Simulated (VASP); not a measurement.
# SrAlO (Immm) in VASP: single point with PBE

Aim: the single point of SrAlO with PBE.

All numbers are computed with VASP 6.6.1; they aren't measurements. Logs are shortened: lines on timing, memory, paths and dates and some standing lists are left out, and cuts for length are marked.

## (1) The cell of the first run

The structure is orthorhombic, space group Immm (No. 71). The conventional cell has a = 3.747 Å, b = 5.406 Å, c = 7.097 Å, α = 90.00°, β = 90.00°, γ = 90.00°. Within 3.6 Å of Sr (site symmetry mmm) lie 2 O at 2.70 Å and 6 Al at 3.29 to 3.55 Å. Within 2.5 Å of Al (site symmetry mmm) lie 2 O at 1.87 Å. Within 2.5 Å of O (site symmetry mmm) lie 2 Al at 1.87 Å.

The cell was generated, and may not be a known phase.

## (2) Single point, PBE

Contents of INCAR:

```
SYSTEM = SrAlO
PREC = Accurate
ENCUT = 600
EDIFF = 1E-6
ISMEAR = 0
SIGMA = 0.2
LREAL = .False.
LASPH = .True.
NELM = 120
ALGO = Normal
ISIF = 2
LWAVE = .False.
LCHARG = .True.
GGA = PE
LELF = .True.
LVHAR = .True.
NBANDS = 16
GGA_COMPAT = .False.
```

Contents of KPOINTS:

```
Automatic mesh
0
Gamma
  6 6 6
  0 0 0
```

Contents of POSCAR:

```
SrAlO
1.0
   -1.8734558478      3.5485922878      2.7031453029
    1.8734558478     -3.5485922878      2.7031453029
    1.8734558478      3.5485922878     -2.7031453029
Sr Al O
1 1 1
Direct
    0.5000000000      0.0000000000      0.5000000000
    0.0000000000      0.0000000000      0.0000000000
    0.0000000000      0.5000000000      0.5000000000
```

Potentials or basis: VASP PAW PBE potentials, release 64 (Sr_sv, Al, O).

Started as:

```sh
> cat potpaw_PBE.64/Sr_sv/POTCAR potpaw_PBE.64/Al/POTCAR potpaw_PBE.64/O/POTCAR > POTCAR
> mpirun -np 1 vasp_std > vasp.out
```

OUTCAR:

```text
SYSTEM = SrAlO
   PREC = Accurate
   ENCUT = 600
   EDIFF = 1E-6
   ISMEAR = 0
   LREAL = .False.
   LASPH = .True.
   NELM = 120
   ISIF = 2
   GGA = PE

 ion  position               nearest neighbor table
   1  0.500  0.000  0.500-   3 2.70   3 2.70   2 3.29   2 3.29   2 3.29   2 3.29   2 3.55   2 3.55

   2  0.000  0.000  0.000-   3 1.87   3 1.87   1 3.29   1 3.29   1 3.29   1 3.29   1 3.55   1 3.55

   3  0.000  0.500  0.500-   2 1.87   2 1.87   1 2.70   1 2.70

  LATTYP: Found a body centered orthorhombic cell.
 ALAT       =     3.7469116956
 B/A-ratio  =     1.4428657639
 C/A-ratio  =     1.8941424704

  Lattice vectors:

 A1 = (   1.8734558478,  -3.5485922878,  -2.7031453029)
 A2 = (  -1.8734558478,  -3.5485922878,   2.7031453029)
 A3 = (  -1.8734558478,   3.5485922878,  -2.7031453029)

Analysis of symmetry for initial positions (statically):
=====================================================================
 Subroutine PRICEL returns:
 Original cell was already a primitive cell.

 Routine SETGRP: Setting up the symmetry group for a
 body centered orthorhombic supercell.

 Subroutine GETGRP returns: Found  8 space group operations
 (whereof  8 operations were pure point group operations)
 out of a pool of  8 trial point group operations.

The static configuration has the point symmetry D_2h.

Analysis of symmetry for dynamics (positions and initial velocities):
=====================================================================
 Subroutine PRICEL returns:
 Original cell was already a primitive cell.

 Routine SETGRP: Setting up the symmetry group for a
 body centered orthorhombic supercell.

 Subroutine GETGRP returns: Found  8 space group operations
 (whereof  8 operations were pure point group operations)
 out of a pool of  8 trial point group operations.

The dynamic configuration has the point symmetry D_2h.

 Subroutine INISYM returns: Found  8 space group operations
 (whereof  8 operations are pure point group operations),
 and found     1 'primitive' translations

----------------------------------------------------------------------------------------

                                     Primitive cell

  volume of cell :      71.8835

  direct lattice vectors                    reciprocal lattice vectors
    -1.873455848  3.548592288  2.703145303     0.000000000  0.140900943  0.184969709
     1.873455848 -3.548592288  2.703145303     0.266886460  0.000000000  0.184969709
     1.873455848  3.548592288 -2.703145303     0.266886460  0.140900943  0.000000000

  length of vectors
     4.838319808  4.838319808  4.838319808     0.232522835  0.324718610  0.301797049

  position of ions in fractional coordinates (direct lattice)
     0.500000000  0.000000000  0.500000000
     0.000000000  0.000000000  0.000000000
     0.000000000  0.500000000  0.500000000

  ion indices of the primitive-cell ions
   primitive index   ion index
                 1           1
                 2           2
                 3           3

----------------------------------------------------------------------------------------

 KPOINTS: Automatic mesh

Automatic generation of k-mesh.
 Grid dimensions read from file:
 generate k-points for:    6    6    6

 Generating k-lattice:

  Cartesian coordinates                     Fractional coordinates (reciprocal lattice)
     0.000000000  0.023483491  0.030828285     0.166666667 -0.000000000  0.000000000
     0.044481077  0.000000000  0.030828285     0.000000000  0.166666667  0.000000000
     0.044481077  0.023483491  0.000000000     0.000000000 -0.000000000  0.166666667

  Length of vectors
     0.038753806  0.054119768  0.050299508

  Shift w.r.t. Gamma in fractional coordinates (k-lattice)
     0.000000000  0.000000000  0.000000000

 Subroutine IBZKPT returns following result:
 ===========================================

 Found     46 irreducible k-points:

 Following reciprocal coordinates:
            Coordinates               Weight
  0.000000  0.000000  0.000000      1.000000
  0.166667  0.000000  0.000000      4.000000
  0.333333 -0.000000  0.000000      4.000000
  0.500000 -0.000000  0.000000      2.000000
  0.000000  0.166667 -0.000000      4.000000
  0.166667  0.166667 -0.000000      8.000000
[... 16 lines left out ...]
 -0.166667  0.166667  0.166667      2.000000
  0.166667  0.333333  0.166667      4.000000
 [... further k-points ...]
   k-points           NKPTS =     46   k-points in BZ     NKDIM =     46   number of bands    NBANDS=     16
   number of dos      NEDOS =    301   number of ions     NIONS =      3
   total plane-waves  NPLWV =  64000
   dimension x,y,z NGX =    40 NGY =   40 NGZ =   40
   dimension x,y,z NGXF=    80 NGYF=   80 NGZF=   80
   ions per type =               1   1   1
   NGX,Y,Z   is equivalent  to a cutoff of  13.74, 13.74, 13.74 a.u.
   NGXF,Y,Z  is equivalent  to a cutoff of  27.49, 27.49, 27.49 a.u.
 SYSTEM =  SrAlO
   PREC   = accura    normal or accurate (medium, high low for compatibility)
   ISTART =      0    job   : 0-new  1-cont  2-samecut
   ICHARG =      2    charge: 1-file 2-atom 10-const
   ISPIN  =      1    spin polarized calculation?
   LNONCOLLINEAR =      F non collinear calculations
   LSORBIT =      F    spin-orbit coupling
   LASPH  =      T    aspherical Exc in radial PAW
   ENCUT  =  600.0 eV  44.10 Ry    6.64 a.u.   9.66  9.66  9.66*2*pi/ulx,y,z
   NELM   =    120;   NELMIN=  2; NELMDL= -5     # of ELM steps
   EDIFF  = 0.1E-05   stopping-criterion for ELM
   LREAL  =      F    real-space projection
   EDIFFG = 0.1E-04   stopping-criterion for IOM
   NSW    =      0    number of steps for IOM
   IBRION =     -1    ionic relax: 0-MD 1-quasi-New 2-CG
   NFREE  =      0    steps in history (QN), initial steepest desc. (CG)
   ISIF   =      2    stress and relaxation
   ISYM   =      2    0-nonsym 1-usesym 2-fastsym
   POTIM  = 0.5000    time-step for ionic-motion
   TEBEG  =    0.0;   TEEND  =   0.0 temperature during run
   PSTRESS=    0.0 pullay stress
   NELECT =      19.0000    total number of electrons
   NUPDOWN=      -1.0000    fix difference up-down
   EMIN   =  10.00;   EMAX   =-10.00  energy-range for DOS
   EFERMI =   0.00;   METHOD = LEGACY
   ISMEAR =     0;   SIGMA  =   0.20  broadening in eV -4-tet -1-fermi 0-gaus
   EFERMI_NEDOS =   21; number of points for ismear=-14 and -15
   IALGO  =     38    algorithm
   IMIX   =      4    mixing-type and parameters
     AMIX     =   0.40;   BMIX     =  1.00
     AMIX_MAG =   1.60;   BMIX_MAG =  1.00
  volume/ion in A,a.u.               =      23.96       161.70
  Fermi-wavevector in a.u.,A,eV,Ry     =   1.050630  1.985402 15.018423  1.103823
  Thomas-Fermi vector in A             =   2.185641
   LORBIT       =      0    0 simple, 1 ext, 2 COOP (PROOUT), +10 PAW based schemes
   GGA     = PE    functional components
   LHFCALC =     F    Hartree Fock is set to
   AEXX    =    0.0000 exact exchange contribution
   IVDW    =     0    specifies the selected vdW correction
   LEPSILON=     F    determine dielectric tensor
   LRPA    =     F    only Hartree local field effects (RPA)
 non-spin polarized calculation
 Gauss-broadening in eV      SIGMA  =   0.20
  energy-cutoff  :      600.00
  volume of cell :       71.88
 maximum number of plane-waves:      2416
 NGX is ok and might be reduce to    40

 number of electron      19.0000001 magnetization

 Free energy of the ion-electron system (eV)
  ---------------------------------------------------
  ext. energy  EPLUGINS =         0.00000000
  ---------------------------------------------------
  free energy    TOTEN  =       -13.55977579 eV

  energy without entropy =      -13.51303789  energy(sigma->0) =      -13.53640684

 E-fermi :   3.2990     XC(G=0):  -8.6179

 val. band max:        3.2979195362   @ k =  -0.1667   0.3333  -0.0000
 cond. band min:       3.3424878562   @ k =   0.1667   0.1667   0.1667
 fundamental gap:      0.0445683200
 Fermi energy:         3.2990003288

 k-point     1 :       0.0000    0.0000    0.0000
  band No.  band energies     occupation
      1     -32.3786      2.00000
      2     -15.8735      2.00000
      3     -14.4819      2.00000
      4     -14.3626      2.00000
      5     -14.2513      2.00000
      6      -2.6809      2.00000
[... 8 lines left out ...]
     15       7.2958      0.00000
     16       7.4449      0.00000

 k-point     2 :       0.1667    0.0000    0.0000
  band No.  band energies     occupation
      1     -32.3779      2.00000
      2     -15.9613      2.00000
      3     -14.4886      2.00000
      4     -14.2522      2.00000
      5     -14.2412      2.00000
      6      -2.6994      2.00000
[... 8 lines left out ...]
     15       7.6296      0.00000
     16       8.1298      0.00000

 k-point     3 :       0.3333   -0.0000    0.0000
  band No.  band energies     occupation
      1     -32.3766      2.00000
      2     -16.1084      2.00000
      3     -14.5022      2.00000
      4     -14.2540      2.00000
      5     -14.0250      2.00000
      6      -2.7360      2.00000
[... 8 lines left out ...]
     15       8.2355      0.00000
     16       9.0301      0.00000

 k-point     4 :       0.5000   -0.0000    0.0000
  band No.  band energies     occupation
      1     -32.3759      2.00000
      2     -16.1722      2.00000
      3     -14.5090      2.00000
      4     -14.2548      2.00000
      5     -13.9258      2.00000
      6      -2.7541      2.00000
[... 8 lines left out ...]
     15       8.7208      0.00000
     16       8.9408      0.00000

 k-point     5 :       0.0000    0.1667   -0.0000
  band No.  band energies     occupation
      1     -32.3713      2.00000
      2     -15.9194      2.00000
      3     -14.4792      2.00000
      4     -14.3509      2.00000
      5     -14.2275      2.00000
      6      -3.2900      2.00000
[... 8 lines left out ...]
     15       7.5987      0.00000
     16       9.0240      0.00000

 k-point     6 :       0.1667    0.1667   -0.0000
  band No.  band energies     occupation
      1     -32.3702      2.00000
      2     -16.0661      2.00000
      3     -14.4902      2.00000
      4     -14.3517      2.00000
      5     -14.0108      2.00000
      6      -3.3048      2.00000
[... 8 lines left out ...]
     15       8.4590      0.00000
     16       8.9968      0.00000
[... 267 lines left out ...]
 k-point    21 :       0.1667    0.1667    0.1667
  band No.  band energies     occupation
      1     -32.3564      2.00000
      2     -15.9798      2.00000
      3     -14.5445      2.00000
      4     -14.4766      2.00000
      5     -13.9895      2.00000
      6      -4.0833      2.00000
[... 8 lines left out ...]
     15       9.1958      0.00000
     16       9.8368      0.00000

 k-point    22 :       0.3333    0.1667    0.1667
  band No.  band energies     occupation
      1     -32.3560      2.00000
      2     -16.0433      2.00000
      3     -14.5434      2.00000
      4     -14.4813      2.00000
      5     -13.8905      2.00000
      6      -4.0953      2.00000
[... 8 lines left out ...]
     15       9.2997      0.00000
     16       9.9757      0.00000

 k-point    23 :      -0.1667    0.1667    0.1667
  band No.  band energies     occupation
      1     -32.3577      2.00000
      2     -15.7426      2.00000
      3     -14.5430      2.00000
      4     -14.4667      2.00000
      5     -14.3308      2.00000
      6      -4.0403      2.00000
[... 8 lines left out ...]
     15       8.2754      0.00000
     16       8.6830      0.00000

 k-point    24 :       0.1667    0.3333    0.1667
  band No.  band energies     occupation
      1     -32.3493      2.00000
      2     -15.9989      2.00000
      3     -14.6349      2.00000
      4     -14.4719      2.00000
      5     -13.8786      2.00000
      6      -4.4337      2.00000
[... 8 lines left out ...]
     15       9.8088      0.00000
     16      10.0845      0.00000

 [... further k-points ...]

------------------------ aborting loop because EDIFF is reached ----------------------------------------

  FORCE on cell =-STRESS in cart. coord.  units (eV):
  Direction    XX          YY          ZZ          XY          YZ          ZX
  --------------------------------------------------------------------------------------
  -------------------------------------------------------------------------------------
  Total       -0.0114746      0.1498450     -0.0602408      0.0000000      0.0000000     -0.0000000
  in kB       -0.2557518      3.3398273     -1.3426796      0.0000000      0.0000000     -0.0000000
  external PRESSURE =       0.5804653 kB  Pullay stress =       0.0000000 kB

 VOLUME and BASIS-vectors are now :
 -----------------------------------------------------------------------------
  energy-cutoff  :      600.00
  volume of cell :       71.88
      direct lattice vectors                 reciprocal lattice vectors
    -1.873455848  3.548592288  2.703145303     0.000000000  0.140900943  0.184969709
     1.873455848 -3.548592288  2.703145303     0.266886460  0.000000000  0.184969709
     1.873455848  3.548592288 -2.703145303     0.266886460  0.140900943  0.000000000

 POSITION                                       TOTAL-FORCE (eV/Angst)
 -----------------------------------------------------------------------------------
      0.00000      3.54859      0.00000         0.000000      0.000000      0.000000
      0.00000      0.00000      0.00000        -0.000000     -0.000000     -0.000000
      1.87346      0.00000      0.00000        -0.000000     -0.000000     -0.000000
 -----------------------------------------------------------------------------------
    total drift:                               -0.000000     -0.000000      0.000000

  FREE ENERGIE OF THE ION-ELECTRON SYSTEM (eV)
  ---------------------------------------------------
  free  energy   TOTEN  =       -13.5597757887 eV

  energy  without entropy=      -13.5130378864  energy(sigma->0) =      -13.53640684
```

Wall time 2.3 min (1 thread of Intel Xeon 8481C, shared host); peak memory 0.28 GiB.

Results:

| Item | Value |
| --- | --- |
| Free energy | -13.5598 eV |
| Pressure | 0.1 GPa |
| Band gap on the k mesh | zero (an odd number of electrons rules out a gap without spin polarisation) |

The gap in the log of VASP goes by the Fermi energy; the results here count the filled bands.